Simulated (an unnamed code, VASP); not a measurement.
**One calculation of Al3H, two programs**

```
Al H
1.0
     3.87631    0.00000    0.00000
     0.00000    3.87631    0.00000
     0.00000    0.00000    3.87631
Al H
3 1
Direct
  0.00000 0.50000 0.50000
  0.50000 0.00000 0.50000
  0.50000 0.50000 0.00000
  0.00000 0.00000 0.00000
```

Change from the starting cell: species swapped into the ZrAl3 type (Pm-3m, No. 221).

Alike in both runs: task relaxation of cell and atoms; functional PBE; k mesh 12 × 12 × 12; occupations gaussian, width 0.1 eV; no spin polarisation.

|  | VASP | unnamed code |
| --- | --- | --- |
| version | VASP 6.6.1 | unnamed code |
| potentials or method | VASP PAW PBE potentials, release 64 (Al, H) | scalar-relativistic, plane waves, PAW |
| plane-wave cutoff (eV) | 600 | 420 |
| valence electrons in the cell | 10 | 10 |

The unnamed code gave:

| Item | Value |
| --- | --- |
| gap on the k mesh at the Fermi level, each at its own relaxed structure (eV) | none |
| relaxed volume (Å³/atom) | 14.83 |
| relaxed length of the cell vector where the two differ most in proportion (Å) | 3.900 |

Task: What did VASP give for the same quantities?

Result: gap on the k mesh at the Fermi level, each at its own relaxed structure (eV): none; relaxed volume (Å³/atom): 14.81; relaxed length of the cell vector where the two differ most in proportion (Å): 3.898.

A gap of «none» marks a metal or a gap that the smearing closes.

Run times:

- unnamed code: 11 s of wall time on 1 thread of an Arm Neoverse V2, started by `dft run input.yaml --threads 1 --pin off --max-ram 2560MiB --backend cpu --events-out ev --progress --plain --runs-dir out`.

Each time is that of a single run on a shared host, so it is rough. The unnamed code's time covers its whole relaxation, of 4 steps. The unnamed code was a development build. These times show the scale of the cost.
